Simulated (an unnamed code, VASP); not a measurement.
**Sc3BN4: VASP beside the unnamed code**

```
CELL_PARAMETERS angstrom
3.42126 0.00000 0.00000
-1.71063 2.96290 0.00000
0.00000 0.00000 10.19076
ATOMIC_POSITIONS crystal
B 0.33333 0.66667 0.02222
Sc 0.33333 0.66667 0.48950
Sc 0.66667 0.33333 0.21375
Sc 0.66667 0.33333 0.76608
N 0.33333 0.66667 0.16286
N 0.33333 0.66667 0.69695
N 0.66667 0.33333 0.42258
N 0.66667 0.33333 0.97606
```

Alike in both runs: task single point; functional r2SCAN; k mesh 9 × 9 × 2; no spin polarisation.

|  | VASP | unnamed code |
| --- | --- | --- |
| version | VASP 6.6.1 | unnamed code |
| potentials or method | VASP PAW PBE potentials, release 64 (B, Sc_sv, N) | plane waves, PAW |
| plane-wave cutoff (eV) | 520 | 500 |
| occupations | gaussian, width 0.01 eV | fixed |
| valence electrons in the cell | 56 | 56 |

The unnamed code gave:

* gap on the k mesh at the Fermi level (eV): 1.93
* pressure (GPa): -4.6
* traceless stress, the component that is largest in VASP (GPa): -0.58
* rms of the force components (eV/Å): 0.111

Task: Which values does VASP return?

Result: gap on the k mesh at the Fermi level (eV): 1.93; pressure (GPa): -3.6; traceless stress, the component that is largest in VASP (GPa): -0.62; rms of the force components (eV/Å): 0.109.

VASP's potentials were made for PBE, not for r2SCAN. Atom by atom the forces differ by 0.018 eV/Å (rms over components).

Cost of the runs:

|  | VASP | unnamed code |
| --- | --- | --- |
| wall time | not given | 19 s |
| run on | 1 core | 2 threads |
| processor | Intel Xeon 6975P-C | Arm Neoverse N1 |
| launch command | `mpirun -np 1 vasp_std > vasp.out` | `dft run input.yaml --threads 2 --pin off --max-ram 3686MiB --backend cpu --events-out ev --progress --plain --runs-dir out` |

Each run was timed once on a host shared with other jobs, which can slow it. A time includes anything else that the run computed. The unnamed code was a development build. These times show the scale of the cost.
